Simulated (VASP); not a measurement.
# Fe (Im-3m) in VASP: single point with PBE

Aim: the single point of Fe with PBE.

Everything below comes from runs of VASP 6.6.1. Logs are shortened: lines on timing, memory, paths and dates and some standing lists are left out, and cuts for length are marked.

### Step 1. The cell of the first run

It takes space group Im-3m (No. 229, cubic). The conventional cell has a = 2.831 Å, b = 2.831 Å, c = 2.831 Å, α = 90.00°, β = 90.00°, γ = 90.00°. Within 3.2 Å of Fe (site symmetry m-3m) lie 14 Fe at 2.45 to 2.83 Å.

### Step 2. Single point, PBE, collinear spin, ferromagnetic start

File INCAR:

```
SYSTEM = Fe
  PREC = Accurate
  ENCUT = 520
  EDIFF = 1E-6
  ISMEAR = 0
  SIGMA = 0.1
  LREAL = .FALSE.
  LASPH = .TRUE.
  NELM = 150
  ALGO = Normal
  ISIF = 2
  LWAVE = .FALSE.
  LCHARG = .FALSE.
  ISPIN = 2
  MAGMOM = 2.26
  LORBIT = 11
  LMAXMIX = 4
  GGA = PE
  NBANDS = 14
```

File KPOINTS:

```
regular mesh
0
G
  20 20 20
  0 0 0
```

File POSCAR:

```
Fe
1.0
   -1.4157423091      1.4157423091      1.4157453697
    1.4157423091     -1.4157423091      1.4157453697
    1.4157423091      1.4157423091     -1.4157453697
Fe
1
Direct
    0.5000000000      0.5000000000      0.0000000000
```

Potentials or basis: VASP PAW PBE potentials, release 64 (Fe).

Started as:

```sh
> cat potpaw_PBE.64/Fe/POTCAR > POTCAR
> mpirun -np 1 vasp_std > vasp.out
```

OUTCAR:

```text
SYSTEM = Fe
   PREC = Accurate
   ENCUT = 520
   EDIFF = 1E-6
   ISMEAR = 0
   LREAL = .FALSE.
   LASPH = .TRUE.
   NELM = 150
   ISIF = 2
   ISPIN = 2
   LORBIT = 11
   GGA = PE

 ion  position               nearest neighbor table
   1  0.500  0.500  0.000-

  LATTYP: Found a body centered cubic cell.
 ALAT       =     2.8314866586

  Lattice vectors:

 A1 = (  -1.4157423091,   1.4157423091,   1.4157453697)
 A2 = (   1.4157423091,  -1.4157423091,   1.4157453697)
 A3 = (   1.4157423091,   1.4157423091,  -1.4157453697)

Analysis of symmetry for initial positions (statically):
=====================================================================
 Subroutine PRICEL returns:
 Original cell was already a primitive cell.

 Routine SETGRP: Setting up the symmetry group for a
 body centered cubic supercell.

 Subroutine GETGRP returns: Found 48 space group operations
 (whereof 16 operations were pure point group operations)
 out of a pool of 48 trial point group operations.

The static configuration has the point symmetry D_4h.
 The point group associated with its full space group is O_h .

Analysis of symmetry for dynamics (positions and initial velocities):
=====================================================================
 Subroutine PRICEL returns:
 Original cell was already a primitive cell.

 Routine SETGRP: Setting up the symmetry group for a
 body centered cubic supercell.

 Subroutine GETGRP returns: Found 48 space group operations
 (whereof 16 operations were pure point group operations)
 out of a pool of 48 trial point group operations.

The dynamic configuration has the point symmetry D_4h.
 The point group associated with its full space group is O_h .

Analysis of structural, dynamic, and magnetic symmetry:
=====================================================================
 Subroutine PRICEL returns:
 Original cell was already a primitive cell.

 Routine SETGRP: Setting up the symmetry group for a
 body centered cubic supercell.

 Subroutine GETGRP returns: Found 48 space group operations
 (whereof 16 operations were pure point group operations)
 out of a pool of 48 trial point group operations.

The overall configuration has the point symmetry D_4h.
 The point group associated with its full space group is O_h .

 Subroutine INISYM returns: Found 48 space group operations
 (whereof 16 operations are pure point group operations),
 and found     1 'primitive' translations

----------------------------------------------------------------------------------------

                                     Primitive cell

  volume of cell :      11.3505

  direct lattice vectors                    reciprocal lattice vectors
    -1.415742309  1.415742309  1.415745370     0.000000000  0.353171617  0.353170853
[... 127 lines left out ...]
  ---------------------------------------------------
  free energy    TOTEN  =        -8.24517788 eV

  energy without entropy =       -8.23985117  energy(sigma->0) =       -8.24251453

 E-fermi :   5.8290     XC(G=0): -13.1222

 val. band max:        5.8276807048   @ k =  -0.4500  -0.4500   0.3000
 cond. band min:       5.8310939271   @ k =  -0.4000   0.5000   0.1500
 fundamental gap:      0.0034132222
 Fermi energy:         5.8289962221

 spin component 1

 k-point     1 :       0.0000    0.0000    0.0000
  band No.  band energies     occupation
      1      -2.6055      1.00000
      2       3.5228      1.00000
      3       3.5228      1.00000
      4       3.5228      1.00000
      5       4.7355      1.00000
      6       4.7355      1.00000
      7      30.8639      0.00000
      8      30.8640      0.00000
      9      30.8640      0.00000
     10      35.9538      0.00000
     11      35.9538      0.00000
     12      38.2581      0.00000
     13      38.2581      0.00000
     14      38.2582      0.00000
[... 379 lines left out ...]
      3       3.2634      1.00000
      4       4.5675      1.00000
      5       4.9347      1.00000
      6       5.5406      0.99998
      7      19.5286      0.00000
      8      24.0125      0.00000
      9      27.4948      0.00000
     10      30.9520      0.00000
     11      35.3638      0.00000
     12      36.8495      0.00000
     13      42.5449      0.00000
     14      44.6213      0.00000

 [... further k-points ...]

 spin component 2

 k-point     1 :       0.0000    0.0000    0.0000
  band No.  band energies     occupation
      1      -2.4374      1.00000
      2       5.4375      1.00000
      3       5.4377      1.00000
      4       5.4377      1.00000
      5       7.4931      0.00000
      6       7.4932      0.00000
      7      30.6124      0.00000
      8      30.6124      0.00000
      9      30.6124      0.00000
     10      36.1496      0.00000
     11      36.1496      0.00000
     12      38.9171      0.00000
     13      38.9171      0.00000
     14      38.9172      0.00000
[... 379 lines left out ...]
      3       4.8784      1.00000
      4       7.0864      0.00000
      5       7.5011      0.00000
      6       7.7504      0.00000
      7      20.2805      0.00000
      8      24.4132      0.00000
      9      28.0642      0.00000
     10      31.1753      0.00000
     11      35.8621      0.00000
     12      37.1839      0.00000
     13      42.7719      0.00000
     14      45.0752      0.00000

 [... further k-points ...]

------------------------ aborting loop because EDIFF is reached ----------------------------------------

  FORCE on cell =-STRESS in cart. coord.  units (eV):
  Direction    XX          YY          ZZ          XY          YZ          ZX
  --------------------------------------------------------------------------------------
  -------------------------------------------------------------------------------------
  Total        0.0111934      0.0111934      0.0111935      0.0000000      0.0000000     -0.0000000
  in kB        1.5800105      1.5800105      1.5800173      0.0000000      0.0000000     -0.0000000
  external PRESSURE =       1.5800127 kB  Pullay stress =       0.0000000 kB

 VOLUME and BASIS-vectors are now :
 -----------------------------------------------------------------------------
  energy-cutoff  :      520.00
  volume of cell :       11.35
      direct lattice vectors                 reciprocal lattice vectors
    -1.415742309  1.415742309  1.415745370     0.000000000  0.353171617  0.353170853
     1.415742309 -1.415742309  1.415745370     0.353171617  0.000000000  0.353170853
     1.415742309  1.415742309 -1.415745370     0.353171617  0.353171617  0.000000000

 POSITION                                       TOTAL-FORCE (eV/Angst)
 -----------------------------------------------------------------------------------
      0.00000      0.00000      1.41575        -0.000000     -0.000000     -0.000000
 -----------------------------------------------------------------------------------
    total drift:                                0.000000      0.000000     -0.000000

  FREE ENERGIE OF THE ION-ELECTRON SYSTEM (eV)
  ---------------------------------------------------
  free  energy   TOTEN  =        -8.2451778816 eV

  energy  without entropy=       -8.2398511740  energy(sigma->0) =       -8.24251453

 total charge

# of ion       s       p       d       tot
------------------------------------------
    1        0.488   0.543   6.239   7.270

 magnetization (x)

# of ion       s       p       d       tot
------------------------------------------
    1       -0.013  -0.056   2.261   2.193
```

stdout:

```text
POSCAR found type information on POSCAR Fe
 POSCAR found :  1 types and       1 ions
 scaLAPACK will be used
 LDA part: xc-table for (Slater+PW92), standard interpolation
 POSCAR, INCAR and KPOINTS ok, starting setup
 FFT: planning ... GRIDC
 FFT: planning ... GRID_SOFT
 FFT: planning ... GRID
 WAVECAR not read
 entering main loop
```

Wall time 51 s (1 thread of AMD EPYC 7R13 (Zen 3), shared host); peak memory 0.14 GiB.

Results:

```yaml
Free_energy: -8.2452 eV
Pressure: 0.2 GPa
Net_moment: 2.20 μB per cell
Site_moments: Fe +2.19 μB
Valence_electrons_inside_the_program's_atomic_spheres: Fe 7.27
```

Levels at points of the mesh, in eV from the Fermi level:
Spin up:
```csv
k point,band 1,band 2,band 3,band 4,band 5,band 6,band 7,band 8,band 9,band 10
"(0.00, 0.00, 0.00)",-8.43,-2.31,-2.31,-2.31,-1.09,-1.09,25.03,25.04,25.04,30.12
"(0.50, 0.00, 0.00)",-4.93,-3.39,-1.03,-0.90,0.39,0.52,7.36,18.38,20.24,23.51
"(0.50, 0.50, 0.50)",-4.85,-4.85,0.12,0.12,0.12,9.94,9.94,9.94,15.66,15.66
```
Spin down:
```tsv
k point	band 1	band 2	band 3	band 4	band 5	band 6
(0.00, 0.00, 0.00)	-8.27	-0.39	-0.39	-0.39	1.66	1.66
(0.50, 0.00, 0.00)	-3.64	-1.67	0.63	1.52	1.92	2.61
(0.50, 0.50, 0.50)	-3.03	-3.03	2.30	2.30	2.30	10.22
```
